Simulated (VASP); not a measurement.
# WS2 (R3m) in VASP: a series of runs

Runs on WS2. Level: PBE. Tasks: single point.

All numbers are computed with VASP 6.6.1; they aren't measurements. Logs are shortened: lines on timing, memory, paths and dates and some standing lists are left out, and cuts for length are marked.

## Step 1: The cell of the first run

The structure is trigonal, space group R3m (No. 160). The conventional cell has a = 3.126 Å, b = 3.126 Å, c = 18.490 Å, α = 90.00°, β = 90.00°, γ = 120.00°. Within 3.2 Å of W (site symmetry 3m) lie 6 S at 2.38 to 2.40 Å and 6 W at 3.13 Å. Within 3.2 Å of S (site symmetry 3m) lie 3 W at 2.38 Å and 7 S at 3.13 Å. Within 3.2 Å of S (site symmetry 3m) lie 3 W at 2.40 Å and 7 S at 3.13 Å.

## Step 2: Single point, PBE (equal xx and yy strain of -1 %)

Input file INCAR:

```
SYSTEM = WS2
ALGO = Normal ; EDIFF = 1E-7
ENCUT = 520 ; GGA = PE
ISIF = 2 ; ISMEAR = -1
LASPH = .TRUE. ; LCHARG = .FALSE.
LREAL = .FALSE. ; LWAVE = .FALSE.
NBANDS = 20 ; NELM = 100
PREC = Accurate ; SIGMA = 0.08
```

Input file KPOINTS:

```
k-points
0
G
  13 13 13
  0 0 0
```

Input file POSCAR:

```
WS2
1.0
    1.5632103805      0.9025199339      6.1633300000
   -1.5632103805      0.9025199339      6.1633300000
    0.0000000000     -1.8050398679      6.1633300000
W S
1 2
Direct
    0.0000000000      0.0000000000      0.0000000000
    0.7503000000      0.7503000000      0.7503000000
    0.5810000000      0.5810000000      0.5810000000
```

Potentials or basis: VASP PAW PBE potentials, release 64 (W_sv, S).

The run is started by

```
cat potpaw_PBE.64/W_sv/POTCAR potpaw_PBE.64/S/POTCAR > POTCAR
mpirun -np 1 vasp_std > vasp.out
```

OUTCAR:

```text
SYSTEM = WS2
   EDIFF = 1E-7
   ENCUT = 520
   GGA = PE
   ISIF = 2
   ISMEAR = -1
   LASPH = .TRUE.
   LREAL = .FALSE.
   NELM = 100
   PREC = Accurate

 ion  position               nearest neighbor table
   1  0.000  0.000  0.000-   2 2.38   2 2.38   2 2.38   3 2.40   3 2.40   3 2.40
   2  0.750  0.750  0.750-   1 2.38   1 2.38   1 2.38
   3  0.581  0.581  0.581-   1 2.40   1 2.40   1 2.40

  LATTYP: Found a trigonal (rhomboedric) cell.
 ALAT       =     6.4222118942
 COS(alpha) =     0.8815062087

  Lattice vectors:

 A1 = (   1.5632103805,   0.9025199339,   6.1633300000)
 A2 = (  -1.5632103805,   0.9025199339,   6.1633300000)
 A3 = (   0.0000000000,  -1.8050398679,   6.1633300000)

Analysis of symmetry for initial positions (statically):
=====================================================================
 Subroutine PRICEL returns:
 Original cell was already a primitive cell.

 Routine SETGRP: Setting up the symmetry group for a
 trigonal (rhombohedral) supercell.

 Subroutine GETGRP returns: Found  6 space group operations
 (whereof  6 operations were pure point group operations)
 out of a pool of 12 trial point group operations.

The static configuration has the point symmetry C_3v.

Analysis of symmetry for dynamics (positions and initial velocities):
=====================================================================
 Subroutine PRICEL returns:
 Original cell was already a primitive cell.

 Routine SETGRP: Setting up the symmetry group for a
 trigonal (rhombohedral) supercell.

 Subroutine GETGRP returns: Found  6 space group operations
 (whereof  6 operations were pure point group operations)
 out of a pool of 12 trial point group operations.

The dynamic configuration has the point symmetry C_3v.

 Subroutine INISYM returns: Found  6 space group operations
 (whereof  6 operations are pure point group operations),
 and found     1 'primitive' translations

----------------------------------------------------------------------------------------

                                     Primitive cell

  volume of cell :      52.1724

  direct lattice vectors                    reciprocal lattice vectors
     1.563210380  0.902519934  6.163330000     0.319854580  0.184668128  0.054083318
    -1.563210380  0.902519934  6.163330000    -0.319854580  0.184668128  0.054083318
     0.000000000 -1.805039868  6.163330000     0.000000000 -0.369336256  0.054083318
[... 76 lines left out ...]
 SYSTEM =  WS2
   PREC   = accura    normal or accurate (medium, high low for compatibility)
   ISTART =      0    job   : 0-new  1-cont  2-samecut
   ICHARG =      2    charge: 1-file 2-atom 10-const
   ISPIN  =      1    spin polarized calculation?
   LNONCOLLINEAR =      F non collinear calculations
   LSORBIT =      F    spin-orbit coupling
   LASPH  =      T    aspherical Exc in radial PAW
   ENCUT  =  520.0 eV  38.22 Ry    6.18 a.u.  11.94 11.94 11.94*2*pi/ulx,y,z
   NELM   =    100;   NELMIN=  2; NELMDL= -5     # of ELM steps
   EDIFF  = 0.1E-06   stopping-criterion for ELM
   LREAL  =      F    real-space projection
   EDIFFG = 0.1E-05   stopping-criterion for IOM
   NSW    =      0    number of steps for IOM
   IBRION =     -1    ionic relax: 0-MD 1-quasi-New 2-CG
   NFREE  =      0    steps in history (QN), initial steepest desc. (CG)
   ISIF   =      2    stress and relaxation
   ISYM   =      2    0-nonsym 1-usesym 2-fastsym
   POTIM  = 0.5000    time-step for ionic-motion
   TEBEG  =    0.0;   TEEND  =   0.0 temperature during run
   PSTRESS=    0.0 pullay stress
   NELECT =      26.0000    total number of electrons
   NUPDOWN=      -1.0000    fix difference up-down
   EMIN   =  10.00;   EMAX   =-10.00  energy-range for DOS
   EFERMI =   0.00;   METHOD = LEGACY
   ISMEAR =    -1;   SIGMA  =   0.08  broadening in eV -4-tet -1-fermi 0-gaus
   EFERMI_NEDOS =   21; number of points for ismear=-14 and -15
   IALGO  =     38    algorithm
   IMIX   =      4    mixing-type and parameters
     AMIX     =   0.40;   BMIX     =  1.00
     AMIX_MAG =   1.60;   BMIX_MAG =  1.00
  volume/ion in A,a.u.               =      17.39       117.36
  Fermi-wavevector in a.u.,A,eV,Ry     =   1.297933  2.452738 22.920788  1.684630
  Thomas-Fermi vector in A             =   2.429294
   LORBIT       =      0    0 simple, 1 ext, 2 COOP (PROOUT), +10 PAW based schemes
   GGA     = PE    functional components
   LHFCALC =     F    Hartree Fock is set to
   AEXX    =    0.0000 exact exchange contribution
   IVDW    =     0    specifies the selected vdW correction
   LEPSILON=     F    determine dielectric tensor
   LRPA    =     F    only Hartree local field effects (RPA)
 non-spin polarized calculation
  energy-cutoff  :      520.00
  volume of cell :       52.17
 maximum number of plane-waves:      1424
   NGX = 23   NGY = 23   NGZ = 23

 number of electron      26.0000001 magnetization

 Free energy of the ion-electron system (eV)
  ---------------------------------------------------
  ext. energy  EPLUGINS =         0.00000000
  ---------------------------------------------------
  free energy    TOTEN  =       -23.56403714 eV

  energy without entropy =      -23.56401608  energy(sigma->0) =      -23.56402661

 E-fermi :   8.1569     XC(G=0): -11.0413

 val. band max:        7.6906455000   @ k =   0.4615   0.4615   0.4615
 cond. band min:       8.7865784722   @ k =  -0.1538   0.1538   0.0000
 fundamental gap:      1.0959329722
 Fermi energy:         8.1568793514

 k-point     1 :       0.0000    0.0000    0.0000
  band No.  band energies     occupation
      1     -66.8467      2.00000
      2     -31.1381      2.00000
      3     -30.9280      2.00000
      4     -30.9280      2.00000
      5      -8.0615      2.00000
      6      -6.0364      2.00000
[... 541 lines left out ...]
     19      15.5790      0.00000
     20      16.1939      0.00000

 [... further k-points ...]
[... 5 lines left out ...]
  --------------------------------------------------------------------------------------
  -------------------------------------------------------------------------------------
  Total        2.7672792      2.7672792      2.4182425      0.0000000     -0.0000000      0.0000000
  in kB       84.9811600     84.9811600     74.2624925      0.0000000     -0.0000000      0.0000000
  external PRESSURE =      81.4082708 kB  Pullay stress =       0.0000000 kB

 VOLUME and BASIS-vectors are now :
 -----------------------------------------------------------------------------
  energy-cutoff  :      520.00
  volume of cell :       52.17
      direct lattice vectors                 reciprocal lattice vectors
     1.563210380  0.902519934  6.163330000     0.319854580  0.184668128  0.054083318
    -1.563210380  0.902519934  6.163330000    -0.319854580  0.184668128  0.054083318
     0.000000000 -1.805039868  6.163330000     0.000000000 -0.369336256  0.054083318

 POSITION                                       TOTAL-FORCE (eV/Angst)
 -----------------------------------------------------------------------------------
      0.00000      0.00000      0.00000         0.000000      0.000000     -0.639804
      0.00000     -0.00000     13.87304         0.000000     -0.000000      0.765712
      0.00000     -0.00000     10.74268         0.000000      0.000000     -0.125908
 -----------------------------------------------------------------------------------
    total drift:                                0.000000      0.000000      0.000101

  FREE ENERGIE OF THE ION-ELECTRON SYSTEM (eV)
  ---------------------------------------------------
  free  energy   TOTEN  =       -23.5640371423 eV

  energy  without entropy=      -23.5640160839  energy(sigma->0) =      -23.56402661
```

OSZICAR:

```text
N       E                     dE             d eps       ncg     rms          rms(c)
DAV:   1     0.201555662837E+03    0.20156E+03   -0.13040E+04  9240   0.130E+03
DAV:   2    -0.142689002602E+02   -0.21582E+03   -0.20862E+03 10680   0.346E+02
DAV:   3    -0.247037333367E+02   -0.10435E+02   -0.10315E+02 11748   0.715E+01
DAV:   4    -0.248516174440E+02   -0.14788E+00   -0.14777E+00 11048   0.915E+00
DAV:   5    -0.248541581885E+02   -0.25407E-02   -0.25406E-02 11448   0.127E+00    0.284E+01
DAV:   6    -0.237375969200E+02    0.11166E+01   -0.56015E+00 10304   0.164E+01    0.118E+01
DAV:   7    -0.236116253250E+02    0.12597E+00   -0.13065E+00  9720   0.648E+00    0.571E+00
DAV:   8    -0.235652461837E+02    0.46379E-01   -0.26259E-01 10640   0.346E+00    0.140E+00
DAV:   9    -0.235643610456E+02    0.88514E-03   -0.12388E-02 11692   0.768E-01    0.606E-01
DAV:  10    -0.235640548982E+02    0.30615E-03   -0.47339E-03 10632   0.472E-01    0.750E-02
DAV:  11    -0.235640205397E+02    0.34358E-04   -0.56235E-04 10400   0.160E-01    0.655E-02
DAV:  12    -0.235640312030E+02   -0.10663E-04   -0.67598E-05 10628   0.628E-02    0.122E-02
DAV:  13    -0.235640367233E+02   -0.55203E-05   -0.10489E-05 10636   0.238E-02    0.763E-03
DAV:  14    -0.235640369189E+02   -0.19556E-06   -0.12979E-06 11004   0.697E-03    0.157E-03
DAV:  15    -0.235640371219E+02   -0.20300E-06   -0.34530E-07 10572   0.378E-03    0.159E-03
DAV:  16    -0.235640371423E+02   -0.20422E-07   -0.16258E-08  6920   0.884E-04
   1 F= -.23564037E+02 E0= -.23564027E+02  d E =-.210584E-04
```

Wall time 19 min (1 thread of Oxide Virtual Turin-like, shared host); peak memory 0.43 GiB.

What came out:

| Item | Value |
| --- | --- |
| Free energy | -23.5640 eV |
| Pressure | 8.1 GPa |
| Largest force | 0.766 eV/Å |
| Band gap on the k mesh | 1.10 eV (least direct gap 2.23 eV) |

Forces on the atoms (eV/Å):
```
W    0.000  0.000 -0.640
S    0.000  0.000  0.766
S    0.000  0.000 -0.126
```

Stress tensor (GPa, compression positive):
```
8.50 0.00 0.00
0.00 8.50 0.00
0.00 0.00 7.43
```

Caveat: the cell differs from its parent crystal (equal xx and yy strain of -1 %); the cell stands under pressure; spin-orbit coupling is left out, which moves the levels of the heavy elements. A k mesh can miss the band edges.

## Step 3: Single point, PBE (equal xx and yy strain of +2 %)

Input file INCAR:

```
PREC = Accurate ; ENCUT = 520
EDIFF = 1E-7 ; ISMEAR = -1
SIGMA = 0.08 ; LREAL = F
LASPH = T ; NELM = 80
ALGO = Normal ; ISIF = 2
LWAVE = F ; LCHARG = T
GGA = PE ; LELF = T
LVHAR = T ; NBANDS = 20
```

Input file KPOINTS:

```
Automatic mesh
0
Gamma
  13 13 13
```

Input file POSCAR:

```
WS2
1.0
    1.6105803920      0.9298690228      6.1633300000
   -1.6105803920      0.9298690228      6.1633300000
    0.0000000000     -1.8597380457      6.1633300000
W S
1 2
Direct
    0.0000000000      0.0000000000      0.0000000000
    0.7503000000      0.7503000000      0.7503000000
    0.5810000000      0.5810000000      0.5810000000
```

Potentials or basis: VASP PAW PBE potentials, release 64 (W_sv, S).

The run is started by

```
cat potpaw_PBE.64/W_sv/POTCAR potpaw_PBE.64/S/POTCAR > POTCAR
mpirun -np 1 vasp_std > vasp.out
```

Wall time 14 min (1 thread of Oxide Virtual Turin-like, shared host); peak memory 0.45 GiB.

It converged, with:

* Free energy: -23.6167 eV
* Pressure: -1.7 GPa
* Largest force: 0.556 eV/Å
* Band gap on the k mesh: 1.05 eV (least direct gap 1.89 eV)

Forces on the atoms (eV/Å):
```
W    0.000  0.000 -0.556
S    0.000  0.000  0.055
S    0.000  0.000  0.501
```

Stress tensor (GPa, compression positive):
```
-2.80  0.00  0.00
 0.00 -2.80  0.00
 0.00  0.00  0.58
```

Levels at points of the mesh, in eV from the valence-band top:
```tsv
k point	band 11	band 12	band 13	band 14	band 15	band 16
(0.00, 0.00, 0.00)	-2.41	-1.49	-1.05	1.98	1.98	2.33
```

Caveat: the cell differs from its parent crystal (equal xx and yy strain of +2 %); spin-orbit coupling is left out, which moves the levels of the heavy elements.
